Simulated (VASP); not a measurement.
# LaC (Pm-3m) in VASP: notebook

LaC is run at these levels: PBE, LDA; tasks: single point.

All numbers are computed with VASP 6.6.1; they aren't measurements. Logs are shortened: lines on timing, memory, paths and dates and some standing lists are left out, and cuts for length are marked.

### Step 1. The cell of the first run

It takes space group Pm-3m (No. 221, cubic). Conventional cell: a = 3.281 Å, b = 3.281 Å, c = 3.281 Å, α = 90.00°, β = 90.00°, γ = 90.00°. La (site symmetry m-3m) has 8 C at 2.84 Å and 6 La at 3.28 Å within 3.7 Å. C (site symmetry m-3m) has 8 La at 2.84 Å and 6 C at 3.28 Å within 3.7 Å.

### Step 2. Single point, PBE (17.66 Å³/atom)

INCAR reads:

```
PREC = Accurate
ENCUT = 520
EDIFF = 1E-6
ISMEAR = 0
SIGMA = 0.05
LREAL = False
LASPH = True
NELM = 80
ALGO = Normal
ISIF = 2
LWAVE = False
LCHARG = False
GGA = PE
NBANDS = 14
```

KPOINTS reads:

```
regular mesh
0
Gamma
  12 12 12
```

POSCAR reads:

```
LaC
1.0
    3.2809728104      0.0000000000      0.0000000000
    0.0000000000      3.2809728104      0.0000000000
    0.0000000000      0.0000000000      3.2809728104
La C
1 1
Direct
    0.0000000000      0.0000000000      0.0000000000
    0.5000000000      0.5000000000      0.5000000000
```

Potentials or basis: VASP PAW PBE potentials, release 64 (La, C).

On the command line:

```
cat potpaw_PBE.64/La/POTCAR potpaw_PBE.64/C/POTCAR > POTCAR
mpirun -np 1 vasp_std > vasp.out
```

OUTCAR:

```text
PREC = Accurate
   ENCUT = 520
   EDIFF = 1E-6
   ISMEAR = 0
   LREAL = False
   LASPH = True
   NELM = 80
   ISIF = 2
   GGA = PE

 ion  position               nearest neighbor table
   1  0.000  0.000  0.000-   2 2.84   2 2.84   2 2.84   2 2.84   2 2.84   2 2.84   2 2.84   2 2.84

   2  0.500  0.500  0.500-   1 2.84   1 2.84   1 2.84   1 2.84   1 2.84   1 2.84   1 2.84   1 2.84

  LATTYP: Found a simple cubic cell.
 ALAT       =     3.2809728104

  Lattice vectors:

 A1 = (   3.2809728104,   0.0000000000,   0.0000000000)
 A2 = (   0.0000000000,   3.2809728104,   0.0000000000)
 A3 = (   0.0000000000,   0.0000000000,   3.2809728104)

Analysis of symmetry for initial positions (statically):
=====================================================================
 Subroutine PRICEL returns:
 Original cell was already a primitive cell.

 Routine SETGRP: Setting up the symmetry group for a
 simple cubic supercell.

 Subroutine GETGRP returns: Found 48 space group operations
 (whereof 48 operations were pure point group operations)
 out of a pool of 48 trial point group operations.

The static configuration has the point symmetry O_h .

Analysis of symmetry for dynamics (positions and initial velocities):
=====================================================================
 Subroutine PRICEL returns:
 Original cell was already a primitive cell.

 Routine SETGRP: Setting up the symmetry group for a
 simple cubic supercell.

 Subroutine GETGRP returns: Found 48 space group operations
 (whereof 48 operations were pure point group operations)
 out of a pool of 48 trial point group operations.

The dynamic configuration has the point symmetry O_h .

 Subroutine INISYM returns: Found 48 space group operations
 (whereof 48 operations are pure point group operations),
 and found     1 'primitive' translations

----------------------------------------------------------------------------------------

                                     Primitive cell

  volume of cell :      35.3190

  direct lattice vectors                    reciprocal lattice vectors
     3.280972810  0.000000000  0.000000000     0.304787652  0.000000000  0.000000000
     0.000000000  3.280972810  0.000000000     0.000000000  0.304787652  0.000000000
     0.000000000  0.000000000  3.280972810     0.000000000  0.000000000  0.304787652

  length of vectors
     3.280972810  3.280972810  3.280972810     0.304787652  0.304787652  0.304787652

[... 78 lines left out ...]
   ENCUT  =  520.0 eV  38.22 Ry    6.18 a.u.   6.10  6.10  6.10*2*pi/ulx,y,z
   NELM   =     80;   NELMIN=  2; NELMDL= -5     # of ELM steps
   EDIFF  = 0.1E-05   stopping-criterion for ELM
   LREAL  =      F    real-space projection
[... 7 lines left out ...]
   TEBEG  =    0.0;   TEEND  =   0.0 temperature during run
   PSTRESS=    0.0 pullay stress
   NELECT =      15.0000    total number of electrons
   NUPDOWN=      -1.0000    fix difference up-down
   EMIN   =  10.00;   EMAX   =-10.00  energy-range for DOS
   EFERMI =   0.00;   METHOD = LEGACY
   ISMEAR =     0;   SIGMA  =   0.05  broadening in eV -4-tet -1-fermi 0-gaus
   EFERMI_NEDOS =   21; number of points for ismear=-14 and -15
   IALGO  =     38    algorithm
   IMIX   =      4    mixing-type and parameters
     AMIX     =   0.40;   BMIX     =  1.00
     AMIX_MAG =   1.60;   BMIX_MAG =  1.00
  volume/ion in A,a.u.               =      17.66       119.17
  Fermi-wavevector in a.u.,A,eV,Ry     =   1.230560  2.325420 20.602985  1.514277
  Thomas-Fermi vector in A             =   2.365403
   LORBIT       =      0    0 simple, 1 ext, 2 COOP (PROOUT), +10 PAW based schemes
   GGA     = PE    functional components
   LHFCALC =     F    Hartree Fock is set to
   AEXX    =    0.0000 exact exchange contribution
   IVDW    =     0    specifies the selected vdW correction
   LEPSILON=     F    determine dielectric tensor
   LRPA    =     F    only Hartree local field effects (RPA)
 non-spin polarized calculation
 Gauss-broadening in eV      SIGMA  =   0.05
  energy-cutoff  :      520.00
  volume of cell :       35.32
 maximum number of plane-waves:       976
   NGX = 13   NGY = 13   NGZ = 13

 number of electron      15.0000004 magnetization

 Free energy of the ion-electron system (eV)
  ---------------------------------------------------
  ext. energy  EPLUGINS =         0.00000000
  ---------------------------------------------------
  free energy    TOTEN  =       -12.73196612 eV

  energy without entropy =      -12.72975671  energy(sigma->0) =      -12.73086142

 E-fermi :   9.3091     XC(G=0): -11.1232

 val. band max:        9.3026539249   @ k =   0.3333   0.3333   0.0833
 cond. band min:       9.3478038334   @ k =   0.3333   0.2500   0.0833
 fundamental gap:      0.0451499085
 Fermi energy:         9.3090929478

 k-point     1 :       0.0000    0.0000    0.0000
  band No.  band energies     occupation
      1     -22.9494      2.00000
      2      -5.6430      2.00000
      3      -5.6430      2.00000
      4      -5.6430      2.00000
      5      -0.2971      2.00000
      6       8.6770      2.00000
      7       8.6770      2.00000
      8      10.0838      0.00000
      9      10.0838      0.00000
     10      10.0838      0.00000
     11      12.2538      0.00000
     12      12.2538      0.00000
     13      12.2538      0.00000
     14      12.7840      0.00000
[... 377 lines left out ...]
      1     -22.4739      2.00000
      2      -7.5265      2.00000
      3      -7.0539      2.00000
      4      -5.2119      2.00000
      5       0.7112      2.00000
      6       7.6629      2.00000
      7       8.6491      2.00000
      8       9.5079      0.00000
      9      11.0513      0.00000
     10      12.0387      0.00000
     11      12.1617      0.00000
     12      12.5817      0.00000
     13      12.5840      0.00000
     14      12.7360      0.00000

 [... further k-points ...]
[... 5 lines left out ...]
  --------------------------------------------------------------------------------------
  -------------------------------------------------------------------------------------
  Total       -0.0153386     -0.0153386     -0.0153386     -0.0000000     -0.0000000      0.0000000
  in kB       -0.6958072     -0.6958072     -0.6958072     -0.0000000     -0.0000000      0.0000000
  external PRESSURE =      -0.6958072 kB  Pullay stress =       0.0000000 kB

 VOLUME and BASIS-vectors are now :
 -----------------------------------------------------------------------------
  energy-cutoff  :      520.00
  volume of cell :       35.32
      direct lattice vectors                 reciprocal lattice vectors
     3.280972810  0.000000000  0.000000000     0.304787652  0.000000000  0.000000000
     0.000000000  3.280972810  0.000000000     0.000000000  0.304787652  0.000000000
     0.000000000  0.000000000  3.280972810     0.000000000  0.000000000  0.304787652

 POSITION                                       TOTAL-FORCE (eV/Angst)
 -----------------------------------------------------------------------------------
      0.00000      0.00000      0.00000         0.000000      0.000000      0.000000
      1.64049      1.64049      1.64049         0.000000      0.000000      0.000000
 -----------------------------------------------------------------------------------
    total drift:                                0.000000      0.000000     -0.000000

  FREE ENERGIE OF THE ION-ELECTRON SYSTEM (eV)
  ---------------------------------------------------
  free  energy   TOTEN  =       -12.7319661227 eV

  energy  without entropy=      -12.7297567099  energy(sigma->0) =      -12.73086142
```

stdout:

```text
POSCAR found type information on POSCAR LaC
 POSCAR found :  2 types and       2 ions
 scaLAPACK will be used
 LDA part: xc-table for (Slater+PW92), standard interpolation
 POSCAR, INCAR and KPOINTS ok, starting setup
 FFT: planning ... GRIDC
 FFT: planning ... GRID_SOFT
 FFT: planning ... GRID
 WAVECAR not read
 entering main loop
```

Wall time 15 s (1 thread of Intel Xeon 8481C, shared host); peak memory 0.19 GiB.

What came out:

- Free energy: -12.7320 eV
- Pressure: -0.1 GPa
- Band gap on the k mesh: zero (an odd number of electrons rules out a gap without spin polarisation)

Caveat: spin-orbit coupling is left out, which moves the levels of the heavy elements; an odd number of electrons without spin polarisation forces a metal; a magnetic or distorted state may lie lower.

### Step 3. Single point, LDA

INCAR reads:

```
SYSTEM = LaC
ALGO = Normal
EDIFF = 1E-6
ENCUT = 520
GGA = CA
ISIF = 2
ISMEAR = 0
LASPH = .TRUE.
LCHARG = .FALSE.
LREAL = .FALSE.
LWAVE = .FALSE.
NBANDS = 14
NELM = 100
PREC = Accurate
SIGMA = 0.05
```

KPOINTS reads:

```
k-points
0
G
  12 12 12
  0 0 0
```

POSCAR is that of step 2.

Potentials or basis: VASP PAW LDA potentials, release 64 (La, C).

On the command line:

```
cat potpaw_LDA.64/La/POTCAR potpaw_LDA.64/C/POTCAR > POTCAR
mpirun -np 1 vasp_std > vasp.out
```

Wall time 11 s (1 thread of Intel Xeon 8481C, shared host); peak memory 0.18 GiB.

Results (log left out):

| Item | Value |
| --- | --- |
| Free energy | -14.3465 eV |
| Pressure | -7.0 GPa |
| Band gap on the k mesh | zero (an odd number of electrons rules out a gap without spin polarisation) |

Levels at points of the mesh, in eV from the Fermi level:
```tsv
k point	band 4	band 5	band 6	band 7	band 8	band 9	band 10	band 11	band 12	band 13
(0.00, 0.00, 0.00)	-14.79	-9.44	-0.68	-0.68	0.77	0.77	0.77	2.80	2.80	2.80
(0.50, 0.00, 0.00)	-14.50	-7.28	-3.27	-0.47	-0.47	0.39	2.10	2.63	2.91	2.91
(0.50, 0.50, 0.00)	-14.27	-8.89	-0.68	-0.68	0.49	1.13	2.83	2.83	3.31	3.31
(0.50, 0.50, 0.50)	-16.24	-7.52	-3.87	-3.87	-3.87	2.90	2.90	2.90	3.34	3.34
```

Caveat: the cell stands under tension; spin-orbit coupling is left out, which moves the levels of the heavy elements; an odd number of electrons without spin polarisation forces a metal; a magnetic or distorted state may lie lower.

### Step 4. Single point, PBE

INCAR reads:

```
SYSTEM = LaC
ALGO = Normal
EDIFF = 1E-6
ENCUT = 520
GGA = PE
ISIF = 2
ISMEAR = 0
LASPH = .True.
LCHARG = .True.
LELF = .True.
LREAL = .False.
LVHAR = .True.
LWAVE = .False.
NBANDS = 14
NELM = 60
PREC = Accurate
SIGMA = 0.05
```

KPOINTS reads:

```
k-points
0
Gamma
  12 12 12
  0 0 0
```

POSCAR is that of step 3.

Potentials or basis: VASP PAW PBE potentials, release 64 (La, C).

On the command line:

```
cat potpaw_PBE.64/La/POTCAR potpaw_PBE.64/C/POTCAR > POTCAR
mpirun -np 1 vasp_std > vasp.out
```

Run time: 16 s. Hardware: 1 thread of Intel Xeon 8481C, shared host; peak memory 0.18 GiB.

Results (log left out):

```
Free energy            : -12.7320 eV
Pressure               : -0.1 GPa
Band gap on the k mesh : zero (an odd number of electrons rules out a gap without spin polarisation)
```

Levels at points of the mesh, in eV from the Fermi level:
```tsv
k point	band 4	band 5	band 6	band 7	band 8	band 9	band 10	band 11	band 12	band 13
(0.00, 0.00, 0.00)	-14.95	-9.61	-0.63	-0.63	0.77	0.77	0.77	2.94	2.94	2.94
(0.50, 0.00, 0.00)	-14.67	-7.51	-3.26	-0.48	-0.48	0.44	2.23	2.78	3.05	3.05
(0.50, 0.50, 0.00)	-14.45	-9.07	-0.70	-0.70	0.52	1.20	2.98	2.98	3.45	3.45
(0.50, 0.50, 0.50)	-16.38	-7.74	-3.88	-3.88	-3.88	3.05	3.05	3.05	3.50	3.50
```

Caveat: spin-orbit coupling is left out, which moves the levels of the heavy elements; an odd number of electrons without spin polarisation forces a metal; a magnetic or distorted state may lie lower.

The gap in the log of VASP goes by the Fermi energy; the results here count the filled bands.